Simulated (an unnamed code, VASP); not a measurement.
# Si: VASP beside the unnamed code

```
Si
1.0
    -2.28062    2.39967    1.29178
     2.28062   -2.39967    1.29178
     2.28062    2.39967   -1.29178
Si
2
Direct
  0.80700 0.55700 0.25000
  0.19300 0.44300 0.75000
```

Change from the starting cell: volume scaled by 1.04.

Alike in both runs: task single point; functional PBE; k mesh 16 × 16 × 16; occupations fermi-dirac, width 0.05 eV; no spin polarisation.

|  | VASP | unnamed code |
| --- | --- | --- |
| version | VASP 6.6.1 | unnamed code |
| potentials or method | VASP PAW PBE potentials, release 64 (Si), cutoff 520 eV | all-electron LAPW, scalar-relativistic |

```tsv
	VASP	unnamed code	unnamed code less VASP
pressure (GPa)	9.4	9.4	+0.07
traceless stress, the component that is largest in VASP (GPa)	1.07	1.07	-0.003
rms of the force components (eV/Å)	0.019	0.018	-0.0016
```

Atom by atom the forces differ by 0.002 eV/Å (rms over components). The unnamed code ran all-electron here, and VASP with PAW potentials.

Time and hardware:

|  | VASP | unnamed code |
| --- | --- | --- |
| wall time | not given | 59 s |
| run on | 1 core | 1 thread |
| processor | Intel Xeon 8259CL | Arm Neoverse V1 |
| launch command | `mpirun -np 1 vasp_std > vasp.out` | `dft run input.yaml --threads 1 --pin off --max-ram 3072MiB --backend cpu --events-out ev --progress --plain --runs-dir out` |

Each run was timed once on a host shared with other jobs, which can slow it. A time includes anything else that the run computed. The unnamed code was a development build. These times show the scale of the cost.
